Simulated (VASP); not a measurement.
A run of VASP 6.6.1 is set up as follows.

INCAR

```
SYSTEM = Bi
ALGO = Normal
EDIFF = 1E-6
ENCUT = 520
GGA = PE
ISIF = 2
ISMEAR = -1
LASPH = .True.
LCHARG = .False.
LREAL = .False.
LWAVE = .False.
NBANDS = 22
NELM = 100
PREC = Accurate
SIGMA = 0.06122561905347299
```

The input KPOINTS:

```
k-points
0
Gamma
  26 26 26
  0 0 0
```

The input POSCAR:

```
Bi
1.0
    0.0000000000      3.7194742556      3.7194742556
    3.7194742556      0.0000000000      3.7194742556
    3.7194742556      3.7194742556      0.0000000000
Bi
2
Direct
    0.0000000000      0.0000000000      0.0000000000
    0.2500000000      0.2500000000      0.2500000000
```

Potentials or basis: VASP PAW PBE potentials, release 64 (Bi_d).

The run is started by

```console
$ cat potpaw_PBE.64/Bi_d/POTCAR > POTCAR
$ mpirun -np 1 vasp_std > vasp.out
```

Task: What does it give for the band gap on the k mesh?

Result: Zero (bands 15 and 16 overlap by 0.82 eV).

Task: Predict the pressure.

Result: -1.6 GPa.

Caveat: spin-orbit coupling is left out, which moves the levels of the heavy elements.

Run time: the PBE single point behind this (2 atoms in its input) took 15 min on one MPI rank of virtual AMD Turin. The host was shared with other jobs.
